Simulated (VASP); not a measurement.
# C (a cell with a defect) in VASP: further runs

C (a cell with a defect) is run at these levels: PBEsol; tasks: single point.

Program: VASP 6.6.1. These are calculated values, not measurements. Logs are shortened: lines on timing, memory, paths and dates and some standing lists are left out, and cuts for length are marked.

**1. The cell of the first run**

The cell holds a defect, 62 atoms: a = 7.108 Å, b = 7.108 Å, c = 7.108 Å, α = 90.00°, β = 90.00°, γ = 90.00°.

**2. Single point, PBEsol**

INCAR reads:

```
SYSTEM = C
ALGO = Normal
EDIFF = 1E-6
ENCUT = 520
GGA = PS
GGA_COMPAT = .False.
ISIF = 2
ISMEAR = -1
LASPH = .True.
LCHARG = .False.
LREAL = Auto
LWAVE = .False.
NBANDS = 161
NELECT = 250.0
NELM = 120
PREC = Accurate
SIGMA = 0.05
```

KPOINTS reads:

```
k-points
0
Gamma
  1 1 1
  0 0 0
```

POSCAR reads:

```
C
1.0
    7.1076060000      0.0000000000      0.0000000000
    0.0000000000      7.1076060000      0.0000000000
    0.0000000000      0.0000000000      7.1076060000
C
62
Direct
    0.9997040000      0.9991420000      0.9994100000
    0.0001870000      0.9996110000      0.5003760000
    0.0001830000      0.5001020000      0.9998770000
    0.9996310000      0.4999110000      0.5001830000
    0.5006730000      0.9996090000      0.9998750000
    0.5004780000      0.9990770000      0.5001810000
    0.5004820000      0.4999090000      0.9993430000
    0.1254340000      0.1248670000      0.1251340000
    0.1249690000      0.1243980000      0.6241710000
    0.1249660000      0.6239000000      0.1246630000
    0.1254950000      0.6240980000      0.6243680000
    0.6244710000      0.1243880000      0.1246600000
    0.6246660000      0.1249380000      0.6243620000
    0.6246670000      0.6240910000      0.1252110000
    0.2507870000      0.2502270000      0.0002730000
    0.2519390000      0.2513820000      0.5020120000
    0.2494580000      0.7492950000      0.0004380000
    0.2528110000      0.7472340000      0.4990240000
    0.7498570000      0.2488810000      0.0004430000
    0.7478050000      0.2522400000      0.4990110000
    0.7486380000      0.7480660000      0.9989050000
    0.7560940000      0.7555510000      0.4919400000
    0.3765070000      0.3759360000      0.1256530000
    0.3690310000      0.3684890000      0.6325960000
    0.3752760000      0.8751150000      0.1241020000
    0.3773470000      0.8717580000      0.6255230000
    0.8756890000      0.3747090000      0.1240990000
    0.8723180000      0.3767830000      0.6255270000
    0.8743480000      0.8737820000      0.1242750000
    0.8731900000      0.8726350000      0.6225290000
    0.2507870000      0.0000050000      0.2504980000
    0.2494630000      0.0001740000      0.7495640000
    0.2519400000      0.5017490000      0.2516540000
    0.2528170000      0.4987600000      0.7474960000
    0.7498570000      0.0001730000      0.2491530000
    0.7486400000      0.9986390000      0.7483370000
    0.7477990000      0.4987390000      0.2525250000
    0.7560890000      0.4916680000      0.7558330000
    0.3765060000      0.1253790000      0.3762050000
    0.3752770000      0.1238390000      0.8753780000
    0.3689970000      0.6323310000      0.3687380000
    0.3773530000      0.6252540000      0.8720270000
    0.8756900000      0.1238260000      0.3749850000
    0.8743480000      0.1240080000      0.8740510000
    0.8723070000      0.6252550000      0.3770580000
    0.8731900000      0.6222590000      0.8729050000
    0.0005660000      0.2502210000      0.2504930000
    0.0007450000      0.2488920000      0.7495670000
    0.0007380000      0.7492970000      0.2491590000
    0.9991890000      0.7480720000      0.7483410000
    0.5023190000      0.2513690000      0.2516490000
    0.4993260000      0.2522680000      0.7474880000
    0.4993140000      0.7472210000      0.2525290000
    0.4922520000      0.7555360000      0.7557980000
    0.1259300000      0.3759420000      0.3762100000
    0.1244030000      0.3747150000      0.8753860000
    0.1244010000      0.8751220000      0.3749880000
    0.1245680000      0.8737860000      0.8740520000
    0.6329320000      0.3684310000      0.3687190000
    0.6258190000      0.3767750000      0.8720360000
    0.6258220000      0.8717660000      0.3770460000
    0.6228340000      0.8726350000      0.8729050000
```

Potentials or basis: VASP PAW PBE potentials, release 64 (C).

On the command line:

```
$ cat potpaw_PBE.64/C/POTCAR > POTCAR
$ mpirun -np 1 vasp_gam > vasp.out
```

OUTCAR:

```text
SYSTEM = C
   EDIFF = 1E-6
   ENCUT = 520
   GGA = PS
   ISIF = 2
   ISMEAR = -1
   LASPH = .True.
   LREAL = Auto
   NELECT = 250.0
   NELM = 120
   PREC = Accurate

 ion  position               nearest neighbor table
   1  1.000  0.999  0.999-  58 1.54  44 1.54  29 1.54   8 1.55
   2  0.000  1.000  0.500-   9 1.53  57 1.54  43 1.54  30 1.54
   3  0.000  0.500  1.000-  10 1.53  56 1.54  27 1.54  46 1.54
   4  1.000  0.500  0.500-  11 1.54  55 1.54  28 1.54  45 1.54
   5  0.501  1.000  1.000-  12 1.53  25 1.54  40 1.54  62 1.54
   6  0.500  0.999  0.500-  13 1.54  39 1.54  61 1.54  26 1.54
[... 13 lines left out ...]
  20  0.748  0.252  0.499-  59 1.49  28 1.54  13 1.54  43 1.56
  21  0.749  0.748  0.999-  14 1.54  46 1.54  62 1.54  29 1.55
  22  0.756  0.756  0.492-  61 1.49  45 1.49  30 1.50
[... 23 lines left out ...]
  46  0.873  0.622  0.873-  38 1.50   3 1.54  21 1.54  50 1.54
  47  0.001  0.250  0.250-   8 1.54  27 1.54  43 1.54  55 1.55
  48  0.001  0.249  0.750-   9 1.54  56 1.54  44 1.54  28 1.56
  49  0.001  0.749  0.249-  10 1.54  57 1.54  29 1.54  45 1.56
  50  0.999  0.748  0.748-  11 1.54  30 1.54  46 1.54  58 1.55
  51  0.502  0.251  0.252-  59 1.50  12 1.54  39 1.54  23 1.54
  52  0.499  0.252  0.747-  24 1.49  60 1.54  13 1.54  40 1.56
  53  0.499  0.747  0.253-  41 1.49  61 1.54  14 1.54  25 1.56
  54  0.492  0.756  0.756-  26 1.49  42 1.49  62 1.50
  55  0.126  0.376  0.376-   4 1.54  16 1.54  33 1.54  47 1.55
  56  0.124  0.375  0.875-   3 1.54  48 1.54  15 1.54  34 1.56
  57  0.124  0.875  0.375-   2 1.54  49 1.54  31 1.54  18 1.56
  58  0.125  0.874  0.874-   1 1.54  17 1.54  32 1.54  50 1.55
  59  0.633  0.368  0.369-  20 1.49  37 1.49  51 1.50
  60  0.626  0.377  0.872-  38 1.49  52 1.54   7 1.54  19 1.56
  61  0.626  0.872  0.377-  22 1.49  53 1.54   6 1.54  35 1.56
  62  0.623  0.873  0.873-  54 1.50   5 1.54  21 1.54  36 1.54

  LATTYP: Found a simple cubic cell.
 ALAT       =     7.1076060000

  Lattice vectors:

 A1 = (   7.1076060000,   0.0000000000,   0.0000000000)
 A2 = (   0.0000000000,   7.1076060000,   0.0000000000)
 A3 = (   0.0000000000,   0.0000000000,   7.1076060000)

Analysis of symmetry for initial positions (statically):
=====================================================================
 Subroutine PRICEL returns:
 Original cell was already a primitive cell.

 Routine SETGRP: Setting up the symmetry group for a
 simple cubic supercell.

 Subroutine GETGRP returns: Found  1 space group operations
 (whereof  1 operations were pure point group operations)
 out of a pool of 48 trial point group operations.

The static configuration has the point symmetry C_1 .

Analysis of symmetry for dynamics (positions and initial velocities):
=====================================================================
 Subroutine PRICEL returns:
 Original cell was already a primitive cell.

 Routine SETGRP: Setting up the symmetry group for a
 simple cubic supercell.

 Subroutine GETGRP returns: Found  1 space group operations
 (whereof  1 operations were pure point group operations)
 out of a pool of 48 trial point group operations.

The dynamic configuration has the point symmetry C_1 .

 Subroutine INISYM returns: Found  1 space group operations
 (whereof  1 operations are pure point group operations),
 and found     1 'primitive' translations

----------------------------------------------------------------------------------------

                                     Primitive cell

  volume of cell :     359.0625

  direct lattice vectors                    reciprocal lattice vectors
     7.107606000  0.000000000  0.000000000     0.140694349  0.000000000  0.000000000
     0.000000000  7.107606000  0.000000000     0.000000000  0.140694349  0.000000000
     0.000000000  0.000000000  7.107606000     0.000000000  0.000000000  0.140694349

  length of vectors
     7.107606000  7.107606000  7.107606000     0.140694349  0.140694349  0.140694349

  position of ions in fractional coordinates (direct lattice)
     0.999704000  0.999142000  0.999410000
     0.000187000  0.999611000  0.500376000
     0.000183000  0.500102000  0.999877000
     0.999631000  0.499911000  0.500183000
     0.500673000  0.999609000  0.999875000
     0.500478000  0.999077000  0.500181000
[... 54 lines left out ...]
     0.625822000  0.871766000  0.377046000
     0.622834000  0.872635000  0.872905000

  ion indices of the primitive-cell ions
   primitive index   ion index
                 1           1
                 2           2
                 3           3
                 4           4
                 5           5
                 6           6
[... 54 lines left out ...]
                61          61
                62          62

----------------------------------------------------------------------------------------

 KPOINTS: k-points

Automatic generation of k-mesh.
 Grid dimensions read from file:
 generate k-points for:    1    1    1

 Generating k-lattice:

  Cartesian coordinates                     Fractional coordinates (reciprocal lattice)
     0.140694349  0.000000000  0.000000000     1.000000000  0.000000000  0.000000000
     0.000000000  0.140694349  0.000000000     0.000000000  1.000000000  0.000000000
     0.000000000  0.000000000  0.140694349     0.000000000  0.000000000  1.000000000

  Length of vectors
     0.140694349  0.140694349  0.140694349

  Shift w.r.t. Gamma in fractional coordinates (k-lattice)
     0.000000000  0.000000000  0.000000000

 Subroutine IBZKPT returns following result:
 ===========================================

 Found      1 irreducible k-points:

 Following reciprocal coordinates:
            Coordinates               Weight
  0.000000  0.000000  0.000000      1.000000
   k-points           NKPTS =      1   k-points in BZ     NKDIM =      1   number of bands    NBANDS=    161
   number of dos      NEDOS =    301   number of ions     NIONS =     62
   total plane-waves  NPLWV = 157464
   dimension x,y,z NGX =    54 NGY =   54 NGZ =   54
   dimension x,y,z NGXF=   108 NGYF=  108 NGZF=  108
   ions per type =              62
   NGX,Y,Z   is equivalent  to a cutoff of  12.63, 12.63, 12.63 a.u.
   NGXF,Y,Z  is equivalent  to a cutoff of  25.26, 25.26, 25.26 a.u.
 SYSTEM =  C
   PREC   = accura    normal or accurate (medium, high low for compatibility)
   ISTART =      0    job   : 0-new  1-cont  2-samecut
   ICHARG =      2    charge: 1-file 2-atom 10-const
   ISPIN  =      1    spin polarized calculation?
   LNONCOLLINEAR =      F non collinear calculations
   LSORBIT =      F    spin-orbit coupling
   LASPH  =      T    aspherical Exc in radial PAW
   ENCUT  =  520.0 eV  38.22 Ry    6.18 a.u.  13.22 13.22 13.22*2*pi/ulx,y,z
   NELM   =    120;   NELMIN=  2; NELMDL= -5     # of ELM steps
   EDIFF  = 0.1E-05   stopping-criterion for ELM
   LREAL  =      T    real-space projection
   EDIFFG = 0.1E-04   stopping-criterion for IOM
   NSW    =      0    number of steps for IOM
   IBRION =     -1    ionic relax: 0-MD 1-quasi-New 2-CG
   NFREE  =      0    steps in history (QN), initial steepest desc. (CG)
   ISIF   =      2    stress and relaxation
   ISYM   =      2    0-nonsym 1-usesym 2-fastsym
   POTIM  = 0.5000    time-step for ionic-motion
   TEBEG  =    0.0;   TEEND  =   0.0 temperature during run
   PSTRESS=    0.0 pullay stress
   NELECT =     250.0000    total number of electrons
   NUPDOWN=      -1.0000    fix difference up-down
   EMIN   =  10.00;   EMAX   =-10.00  energy-range for DOS
   EFERMI =   0.00;   METHOD = LEGACY
   ISMEAR =    -1;   SIGMA  =   0.05  broadening in eV -4-tet -1-fermi 0-gaus
   EFERMI_NEDOS =   21; number of points for ismear=-14 and -15
   IALGO  =     38    algorithm
   IMIX   =      4    mixing-type and parameters
     AMIX     =   0.40;   BMIX     =  1.00
     AMIX_MAG =   1.60;   BMIX_MAG =  1.00
  volume/ion in A,a.u.               =       5.79        39.08
  Fermi-wavevector in a.u.,A,eV,Ry     =   1.450991  2.741976 28.645378  2.105376
  Thomas-Fermi vector in A             =   2.568540
   LORBIT       =      0    0 simple, 1 ext, 2 COOP (PROOUT), +10 PAW based schemes
   GGA     = PS    functional components
   LHFCALC =     F    Hartree Fock is set to
   AEXX    =    0.0000 exact exchange contribution
   IVDW    =     0    specifies the selected vdW correction
   LEPSILON=     F    determine dielectric tensor
   LRPA    =     F    only Hartree local field effects (RPA)
 non-spin polarized calculation
  energy-cutoff  :      520.00
  volume of cell :      359.06
 maximum number of plane-waves:      4886
 NGX is ok and might be reduce to    54

 number of electron     250.0000003 magnetization

 Free energy of the ion-electron system (eV)
  ---------------------------------------------------
  ext. energy  EPLUGINS =         0.00000000
  ---------------------------------------------------
  free energy    TOTEN  =      -562.19671751 eV

  energy without entropy =     -562.19670745  energy(sigma->0) =     -562.19671248

 E-fermi :  11.5334     XC(G=0): -13.3304

 val. band max:       10.8711310475   @ k =   0.0000   0.0000   0.0000
 cond. band min:      12.1955923572   @ k =   0.0000   0.0000   0.0000
 fundamental gap:      1.3244613097
 Fermi energy:        11.5333730527

 k-point     1 :       0.0000    0.0000    0.0000
  band No.  band energies     occupation
      1     -12.2832      2.00000
      2     -10.0827      2.00000
      3     -10.0827      2.00000
      4     -10.0512      2.00000
      5     -10.0510      2.00000
      6      -9.8836      2.00000
[... 129 lines left out ...]
    136      14.3688      0.00000
    137      14.3689      0.00000
 [bands above 137 left out]

------------------------ aborting loop because EDIFF is reached ----------------------------------------

  FORCE on cell =-STRESS in cart. coord.  units (eV):
  Direction    XX          YY          ZZ          XY          YZ          ZX
  --------------------------------------------------------------------------------------
  -------------------------------------------------------------------------------------
  Total       31.7229832     31.7688460     31.7447227     -3.8736754     -3.8613829     -3.8623707
  in kB      141.5515299    141.7561749    141.6485341    -17.2847766    -17.2299260    -17.2343340
  external PRESSURE =     141.6520796 kB  Pullay stress =       0.0000000 kB

 VOLUME and BASIS-vectors are now :
 -----------------------------------------------------------------------------
  energy-cutoff  :      520.00
  volume of cell :      359.06
      direct lattice vectors                 reciprocal lattice vectors
     7.107606000  0.000000000  0.000000000     0.140694349  0.000000000  0.000000000
     0.000000000  7.107606000  0.000000000     0.000000000  0.140694349  0.000000000
     0.000000000  0.000000000  7.107606000     0.000000000  0.000000000  0.140694349

 POSITION                                       TOTAL-FORCE (eV/Angst)
 -----------------------------------------------------------------------------------
      7.10550      7.10151      7.10341         0.063111      0.067992      0.065488
      0.00133      7.10484      3.55648         0.364999      0.375394     -0.066552
      0.00130      3.55453      7.10673         0.372102     -0.060128      0.369114
      7.10498      3.55317      3.55510         0.045446      0.035540      0.034168
      3.55859      7.10483      7.10672        -0.070286      0.373198      0.373616
      3.55720      7.10105      3.55509         0.028837      0.055527      0.031768
[... 54 lines left out ...]
      4.44810      6.19617      2.67989        -0.138825      0.011010     -0.134897
      4.42686      6.20235      6.20426        -0.047328     -0.505455     -0.505345
 -----------------------------------------------------------------------------------
    total drift:                               -0.044188      0.012679     -0.018412

  FREE ENERGIE OF THE ION-ELECTRON SYSTEM (eV)
  ---------------------------------------------------
  free  energy   TOTEN  =      -562.1967175071 eV

  energy  without entropy=     -562.1967074511  energy(sigma->0) =     -562.19671248
```

Run time: 3.5 min. Hardware: 1 thread of Intel Xeon 8259CL, shared host; peak memory 0.32 GiB.

Results:

| Item | Value |
| --- | --- |
| Free energy | -562.1967 eV |
| Largest force | 0.725 eV/Å |

Forces in eV/Å, atoms in the order of the input:
```
C    0.063  0.068  0.065
C    0.365  0.375 -0.067
C    0.372 -0.060  0.369
C    0.045  0.036  0.034
C   -0.070  0.373  0.374
C    0.029  0.056  0.032
C    0.030  0.038  0.054
C   -0.055 -0.052 -0.052
C   -0.377 -0.375  0.056
C   -0.378  0.058 -0.376
C   -0.049 -0.038 -0.037
C    0.055 -0.373 -0.376
C   -0.039 -0.047 -0.036
C   -0.039 -0.038 -0.049
C    0.083  0.079  0.072
C    0.512  0.510  0.048
C    0.102  0.013  0.020
C   -0.014  0.134  0.130
C    0.019  0.104  0.016
C    0.137 -0.014  0.136
C    0.010  0.013  0.211
C    0.315  0.316  0.075
C   -0.009 -0.012 -0.215
C   -0.320 -0.323 -0.081
C   -0.012 -0.099 -0.024
C   -0.132  0.014 -0.137
C   -0.099 -0.011 -0.023
C    0.014 -0.134 -0.137
C   -0.072 -0.074 -0.072
C   -0.500 -0.503 -0.047
C    0.082  0.075  0.078
C    0.101  0.018  0.016
C    0.508  0.042  0.510
C   -0.012  0.127  0.138
C    0.019  0.016  0.102
C    0.010  0.211  0.012
C    0.135  0.133 -0.014
C    0.319  0.075  0.312
C   -0.010 -0.218 -0.011
C   -0.010 -0.026 -0.096
C   -0.310 -0.076 -0.317
C   -0.134 -0.135  0.013
C   -0.098 -0.023 -0.010
C   -0.072 -0.072 -0.074
C    0.018 -0.137 -0.136
C   -0.500 -0.051 -0.500
C    0.070  0.079  0.080
C    0.016  0.102  0.015
C    0.018  0.017  0.103
C    0.209  0.016  0.014
C    0.047  0.511  0.510
C    0.129 -0.018  0.138
C    0.132  0.136 -0.014
C    0.078  0.317  0.314
C   -0.211 -0.015 -0.012
C   -0.021 -0.014 -0.101
C   -0.021 -0.102 -0.015
C   -0.072 -0.073 -0.073
C   -0.083 -0.319 -0.320
C   -0.137 -0.134  0.013
C   -0.139  0.011 -0.135
C   -0.047 -0.505 -0.505
```

Levels at points of the mesh, in eV from the Fermi level:
| k point | band 123 | band 124 | band 125 | band 126 | band 127 | band 128 |
| --- | --- | --- | --- | --- | --- | --- |
| (0.00, 0.00, 0.00) | -2.31 | -0.66 | -0.66 | 0.66 | 0.66 | 2.15 |

Caveat: the k points lie up to 0.88 Å⁻¹ apart, too coarse for converged energies, forces and pressures; the cell carries a net charge on a neutralising background, which shifts energy and pressure; the cell is charged against a uniform background, so pressure and absolute levels hang on convention; the PAW data sets were made with another functional, which shifts forces and pressure a little.

[end of part 1 of 2]
